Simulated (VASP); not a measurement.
# NiO2 (P6_3/mmc) in VASP: notebook

The runs below take NiO2 through single point, with r2SCAN.

All numbers are computed with VASP 6.6.1; they aren't measurements. Logs are shortened: lines on timing, memory, paths and dates and some standing lists are left out, and cuts for length are marked.

**1. The cell of the first run**

The structure is hexagonal, space group P6_3/mmc (No. 194). The conventional cell has a = 2.729 Å, b = 2.729 Å, c = 10.610 Å, α = 90.00°, β = 90.00°, γ = 120.00°. Within 2.5 Å of Ni (site symmetry -3m) lie 6 O at 1.85 Å. O (site symmetry 3m) has 3 Ni at 1.85 Å and 3 O at 2.50 Å within 2.6 Å.

**2. Single point, r2SCAN**

Contents of POSCAR:

```
NiO2
1.0
    2.7287113306      0.0000000000      0.0000000000
   -1.3643556653      2.3631333319      0.0000000000
    0.0000000000      0.0000000000     10.6095728518
Ni O
2 4
Direct
    0.0000000000      0.0000000000      0.0000000000
    0.0000000000      0.0000000000      0.5000000000
    0.6666666667      0.3333333333      0.0915931262
    0.6666666667      0.3333333333      0.4084068738
    0.3333333333      0.6666666667      0.9084068738
    0.3333333333      0.6666666667      0.5915931262
```

Contents of INCAR.step1:

```
SYSTEM = NiO2
  ALGO = Normal
  EDIFF = 1E-4
  ENCUT = 520
  GGA = PE
  ISMEAR = 0
  LASPH = .True.
  LCHARG = .False.
  LREAL = .False.
  LWAVE = .True.
  NBANDS = 31
  NELM = 80
  PREC = Accurate
  SIGMA = 0.05
```

Contents of INCAR.step2:

```
SYSTEM = NiO2
  ALGO = Normal
  EDIFF = 1E-7
  ENCUT = 520
  ISIF = 2
  ISMEAR = 0
  ISTART = 1
  LASPH = .True.
  LCHARG = .False.
  LMIXTAU = .True.
  LREAL = .False.
  LWAVE = .False.
  METAGGA = R2SCAN
  NBANDS = 31
  NELM = 80
  PREC = Accurate
  SIGMA = 0.05
```

Contents of KPOINTS:

```
k-points
0
Gamma
  12 12 4
  0 0 0
```

Potentials or basis: VASP PAW PBE potentials, release 64 (Ni, O).

Started as:

```bash
> cat potpaw_PBE.64/Ni/POTCAR potpaw_PBE.64/O/POTCAR > POTCAR
> cp INCAR.step1 INCAR
> mpirun -np 1 vasp_std > vasp.out
> cp INCAR.step2 INCAR
> mpirun -np 1 vasp_std > vasp.out
```

OUTCAR:

```text
SYSTEM = NiO2
   EDIFF = 1E-7
   ENCUT = 520
   ISIF = 2
   ISMEAR = 0
   ISTART = 1
   LASPH = .True.
   LREAL = .False.
   METAGGA = R2SCAN
   NELM = 80
   PREC = Accurate

 ion  position               nearest neighbor table
   1  0.000  0.000  0.000-   3 1.85   5 1.85   3 1.85   5 1.85   3 1.85   5 1.85
   2  0.000  0.000  0.500-   4 1.85   6 1.85   4 1.85   6 1.85   4 1.85   6 1.85
   3  0.667  0.333  0.092-   1 1.85   1 1.85   1 1.85
   4  0.667  0.333  0.408-   2 1.85   2 1.85   2 1.85
   5  0.333  0.667  0.908-   1 1.85   1 1.85   1 1.85
   6  0.333  0.667  0.592-   2 1.85   2 1.85   2 1.85

  LATTYP: Found a hexagonal cell.
 ALAT       =     2.7287113306
 C/A-ratio  =     3.8881257731

  Lattice vectors:

 A1 = (   2.7287113306,   0.0000000000,   0.0000000000)
 A2 = (  -1.3643556653,   2.3631333319,   0.0000000000)
 A3 = (   0.0000000000,   0.0000000000,  10.6095728518)

Analysis of symmetry for initial positions (statically):
=====================================================================
 Subroutine PRICEL returns:
 Original cell was already a primitive cell.

 Routine SETGRP: Setting up the symmetry group for a
 hexagonal supercell.

 Subroutine GETGRP returns: Found 24 space group operations
 (whereof 12 operations were pure point group operations)
 out of a pool of 24 trial point group operations.

The static configuration has the point symmetry D_3d.
 The point group associated with its full space group is D_6h.

Analysis of symmetry for dynamics (positions and initial velocities):
=====================================================================
 Subroutine PRICEL returns:
 Original cell was already a primitive cell.

 Routine SETGRP: Setting up the symmetry group for a
 hexagonal supercell.

 Subroutine GETGRP returns: Found 24 space group operations
 (whereof 12 operations were pure point group operations)
 out of a pool of 24 trial point group operations.

The dynamic configuration has the point symmetry D_3d.
 The point group associated with its full space group is D_6h.

 Subroutine INISYM returns: Found 24 space group operations
 (whereof 12 operations are pure point group operations),
 and found     1 'primitive' translations

----------------------------------------------------------------------------------------

                                     Primitive cell

  volume of cell :      68.4138

  direct lattice vectors                    reciprocal lattice vectors
     2.728711331  0.000000000  0.000000000     0.366473356  0.211583491  0.000000000
    -1.364355665  2.363133332  0.000000000     0.000000000  0.423166982  0.000000000
     0.000000000  0.000000000 10.609572852     0.000000000  0.000000000  0.094254501

  length of vectors
     2.728711331  2.728711331 10.609572852     0.423166982  0.423166982  0.094254501

  position of ions in fractional coordinates (direct lattice)
     0.000000000  0.000000000  0.000000000
     0.000000000  0.000000000  0.500000000
     0.666666667  0.333333333  0.091593126
     0.666666667  0.333333333  0.408406874
     0.333333333  0.666666667  0.908406874
     0.333333333  0.666666667  0.591593126

  ion indices of the primitive-cell ions
   primitive index   ion index
                 1           1
                 2           2
                 3           3
                 4           4
                 5           5
                 6           6

----------------------------------------------------------------------------------------

 KPOINTS: k-points

Automatic generation of k-mesh.
 Grid dimensions read from file:
 generate k-points for:   12   12    4

 Generating k-lattice:

  Cartesian coordinates                     Fractional coordinates (reciprocal lattice)
     0.030539446  0.017631958  0.000000000     0.083333333 -0.000000000  0.000000000
     0.000000000  0.035263915  0.000000000     0.000000000  0.083333333  0.000000000
     0.000000000  0.000000000  0.023563625     0.000000000  0.000000000  0.250000000

  Length of vectors
     0.035263915  0.035263915  0.023563625

  Shift w.r.t. Gamma in fractional coordinates (k-lattice)
     0.000000000  0.000000000  0.000000000

 Subroutine IBZKPT returns following result:
 ===========================================

 Found     57 irreducible k-points:

 Following reciprocal coordinates:
            Coordinates               Weight
  0.000000  0.000000  0.000000      1.000000
  0.083333 -0.000000  0.000000      6.000000
  0.166667  0.000000  0.000000      6.000000
  0.250000  0.000000  0.000000      6.000000
  0.333333  0.000000  0.000000      6.000000
  0.416667  0.000000  0.000000      6.000000
[... 16 lines left out ...]
  0.250000  0.000000  0.250000     12.000000
  0.333333  0.000000  0.250000     12.000000
 [... further k-points ...]
   k-points           NKPTS =     57   k-points in BZ     NKDIM =     57   number of bands    NBANDS=     31
   number of dos      NEDOS =    301   number of ions     NIONS =      6
   total plane-waves  NPLWV =  32000
   dimension x,y,z NGX =    20 NGY =   20 NGZ =   80
   dimension x,y,z NGXF=    40 NGYF=   40 NGZF=  160
   ions per type =               2   4
   NGX,Y,Z   is equivalent  to a cutoff of  12.18, 12.18, 12.54 a.u.
   NGXF,Y,Z  is equivalent  to a cutoff of  24.37, 24.37, 25.07 a.u.
 SYSTEM =  NiO2
   PREC   = accura    normal or accurate (medium, high low for compatibility)
   ISTART =      1    job   : 0-new  1-cont  2-samecut
   ICHARG =      0    charge: 1-file 2-atom 10-const
   ISPIN  =      1    spin polarized calculation?
   LNONCOLLINEAR =      F non collinear calculations
   LSORBIT =      F    spin-orbit coupling
   LASPH  =      T    aspherical Exc in radial PAW
   ENCUT  =  520.0 eV  38.22 Ry    6.18 a.u.   5.07  5.07 19.73*2*pi/ulx,y,z
   NELM   =     80;   NELMIN=  2; NELMDL=  0     # of ELM steps
   EDIFF  = 0.1E-06   stopping-criterion for ELM
   LREAL  =      F    real-space projection
   EDIFFG = 0.1E-05   stopping-criterion for IOM
   NSW    =      0    number of steps for IOM
   IBRION =     -1    ionic relax: 0-MD 1-quasi-New 2-CG
   NFREE  =      0    steps in history (QN), initial steepest desc. (CG)
   ISIF   =      2    stress and relaxation
   ISYM   =      2    0-nonsym 1-usesym 2-fastsym
   POTIM  = 0.5000    time-step for ionic-motion
   TEBEG  =    0.0;   TEEND  =   0.0 temperature during run
   PSTRESS=    0.0 pullay stress
   NELECT =      44.0000    total number of electrons
   NUPDOWN=      -1.0000    fix difference up-down
   EMIN   =  10.00;   EMAX   =-10.00  energy-range for DOS
   EFERMI =   0.00;   METHOD = LEGACY
   ISMEAR =     0;   SIGMA  =   0.05  broadening in eV -4-tet -1-fermi 0-gaus
   EFERMI_NEDOS =   21; number of points for ismear=-14 and -15
   IALGO  =     38    algorithm
   IMIX   =      4    mixing-type and parameters
     AMIX     =   0.40;   BMIX     =  1.00
     AMIX_MAG =   1.60;   BMIX_MAG =  1.00
  volume/ion in A,a.u.               =      11.40        76.95
  Fermi-wavevector in a.u.,A,eV,Ry     =   1.413116  2.670402 27.169431  1.996897
  Thomas-Fermi vector in A             =   2.534795
   LORBIT       =      0    0 simple, 1 ext, 2 COOP (PROOUT), +10 PAW based schemes
   METAGGA = R2SCAN    functional components
   LHFCALC =     F    Hartree Fock is set to
   AEXX    =    0.0000 exact exchange contribution
   IVDW    =     0    specifies the selected vdW correction
   LEPSILON=     F    determine dielectric tensor
   LRPA    =     F    only Hartree local field effects (RPA)
 non-spin polarized calculation
 Gauss-broadening in eV      SIGMA  =   0.05
  energy-cutoff  :      520.00
  volume of cell :       68.41
 maximum number of plane-waves:      1866
   NGX = 11   NGY = 11   NGZ = 39

 number of electron      43.9999978 magnetization

 Free energy of the ion-electron system (eV)
  ---------------------------------------------------
  ext. energy  EPLUGINS =         0.00000000
  ---------------------------------------------------
  free energy    TOTEN  =       -52.82308828 eV

  energy without entropy =      -52.82308828  energy(sigma->0) =      -52.82308828

 E-fermi :   1.1876     XC(G=0): -10.6600

 val. band max:        0.9760313686   @ k =   0.0833   0.0833   0.0000
 cond. band min:       2.6593417631   @ k =   0.2500   0.0000   0.0000
 fundamental gap:      1.6833103945
 Fermi energy:         1.1875501087

 k-point     1 :       0.0000    0.0000    0.0000
  band No.  band energies     occupation
      1     -19.4521      2.00000
      2     -19.4289      2.00000
      3     -17.2178      2.00000
      4     -17.1753      2.00000
      5      -4.7671      2.00000
      6      -4.5240      2.00000
[... 23 lines left out ...]
     30      13.7684      0.00000
     31      14.8615      0.00000

 k-point     2 :       0.0833   -0.0000    0.0000
  band No.  band energies     occupation
      1     -19.3543      2.00000
      2     -19.3310      2.00000
      3     -17.2132      2.00000
      4     -17.1719      2.00000
      5      -4.6578      2.00000
      6      -4.4225      2.00000
[... 23 lines left out ...]
     30      14.1488      0.00000
     31      15.2141      0.00000

 k-point     3 :       0.1667    0.0000    0.0000
  band No.  band energies     occupation
      1     -19.0756      2.00000
      2     -19.0529      2.00000
      3     -17.2036      2.00000
      4     -17.1665      2.00000
      5      -4.6001      2.00000
      6      -4.5387      2.00000
[... 23 lines left out ...]
     30      15.1005      0.00000
     31      15.6422      0.00000

 k-point     4 :       0.2500    0.0000    0.0000
  band No.  band energies     occupation
      1     -18.6625      2.00000
      2     -18.6408      2.00000
      3     -17.2009      2.00000
      4     -17.1691      2.00000
      5      -4.7704      2.00000
      6      -4.6908      2.00000
[... 635 lines left out ...]
     30      14.7615      0.00000
     31      15.8381      0.00000

 k-point    23 :       0.2500    0.0000    0.2500
  band No.  band energies     occupation
      1     -18.6594      2.00000
      2     -18.6441      2.00000
      3     -17.1962      2.00000
      4     -17.1737      2.00000
      5      -4.7601      2.00000
      6      -4.7041      2.00000
[... 23 lines left out ...]
     30      15.4877      0.00000
     31      16.6119      0.00000

 k-point    24 :       0.3333    0.0000    0.2500
  band No.  band energies     occupation
      1     -18.1903      2.00000
      2     -18.1757      2.00000
      3     -17.2185      2.00000
      4     -17.1999      2.00000
      5      -5.0166      2.00000
      6      -4.9720      2.00000
[... 23 lines left out ...]
     30      15.7615      0.00000
     31      16.8883      0.00000

 [... further k-points ...]
[... 5 lines left out ...]
  --------------------------------------------------------------------------------------
  -------------------------------------------------------------------------------------
  Total        2.9878249      2.9878249     -0.5728532      0.0000000      0.0000000      0.0000000
  in kB       69.9716334     69.9716334    -13.4156040      0.0000000      0.0000000      0.0000000
  external PRESSURE =      42.1758876 kB  Pullay stress =       0.0000000 kB

 VOLUME and BASIS-vectors are now :
 -----------------------------------------------------------------------------
  energy-cutoff  :      520.00
  volume of cell :       68.41
      direct lattice vectors                 reciprocal lattice vectors
     2.728711331  0.000000000  0.000000000     0.366473356  0.211583491  0.000000000
    -1.364355665  2.363133332  0.000000000     0.000000000  0.423166982  0.000000000
     0.000000000  0.000000000 10.609572852     0.000000000  0.000000000  0.094254501

 POSITION                                       TOTAL-FORCE (eV/Angst)
 -----------------------------------------------------------------------------------
      0.00000      0.00000      0.00000         0.000000     -0.000000      0.000000
      0.00000      0.00000      5.30479         0.000000     -0.000000      0.000000
      1.36436      0.78771      0.97176         0.000000      0.000000     -0.101406
      1.36436      0.78771      4.33302         0.000000     -0.000000      0.101406
     -0.00000      1.57542      9.63781        -0.000000      0.000000      0.101406
     -0.00000      1.57542      6.27655        -0.000000      0.000000     -0.101406
 -----------------------------------------------------------------------------------
    total drift:                               -0.000000      0.000000     -0.000000

  FREE ENERGIE OF THE ION-ELECTRON SYSTEM (eV)
  ---------------------------------------------------
  free  energy   TOTEN  =       -52.8230882846 eV

  energy  without entropy=      -52.8230882846  energy(sigma->0) =      -52.82308828
```

Run time: 4.6 min. Hardware: 1 thread of Intel Xeon 6975P-C (Granite Rapids), shared host; peak memory 0.24 GiB.

What came out:

| Item | Value |
| --- | --- |
| Free energy | -52.8231 eV |
| Pressure | 4.2 GPa |
| Largest force | 0.101 eV/Å |
| Band gap on the k mesh | 1.68 eV (least direct gap 1.88 eV) |

Forces in eV/Å, atoms in the order of the input:
```
Ni   0.000  0.000  0.000
Ni   0.000  0.000  0.000
O    0.000  0.000 -0.101
O    0.000  0.000  0.101
O    0.000  0.000  0.101
O    0.000  0.000 -0.101
```

Stress tensor (GPa, compression positive):
```
 7.00  0.00  0.00
 0.00  7.00  0.00
 0.00  0.00 -1.34
```

Caveat: the stress differs along the axes, from -1 to 7 GPa; the PAW data sets were made with another functional, which shifts forces and pressure a little; the run has no spin polarisation.

(Continued in part 2 of 2.)
